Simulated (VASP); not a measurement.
BTe, 4 atoms in the cell. Symmetry: P6_3/mmc, No. 194, hexagonal system. The conventional cell has a = 3.536 Å, b = 3.536 Å, c = 6.244 Å, α = 90.00°, β = 90.00°, γ = 120.00°. B (site symmetry -3m) has 6 Te at 2.57 Å and 8 B at 3.12 to 3.54 Å within 3.6 Å. Within 3.8 Å of Te (site symmetry -6m2) lie 6 B at 2.57 Å and 12 Te at 3.54 to 3.73 Å. 

| Item | Value |
| --- | --- |
| Program | VASP 6.6.1 |
| Task | single point |
| Functional | PBE |
| Potentials or basis | VASP PAW PBE potentials, release 64 (B, Te) |
| Cutoff | 520 eV |
| k mesh | 15 × 15 × 8 |
| Occupations | gaussian, width 0.1 eV |
| Spin | no spin polarisation |
| Dipole correction | no |
| Further INCAR settings | ALGO = Normal; EDIFF = 1e-06; NBANDS = 17 |

Potentials or basis: VASP PAW PBE potentials, release 64 (B, Te).

Command:

```console
$ cat potpaw_PBE.64/B/POTCAR potpaw_PBE.64/Te/POTCAR > POTCAR
$ mpirun -np 1 vasp_std > vasp.out
```

Hardware: 1 thread of Intel(R) Xeon(R) 6975P-C (Granite Rapids) (shared host).

Problem. Estimate the wall time of this run.

Solution. Wall time 87 s on 1 thread of Intel(R) Xeon(R) 6975P-C (Granite Rapids), with other jobs on the host, peak memory 0.28 GiB. Counts: scf iterations 12, k points 135.
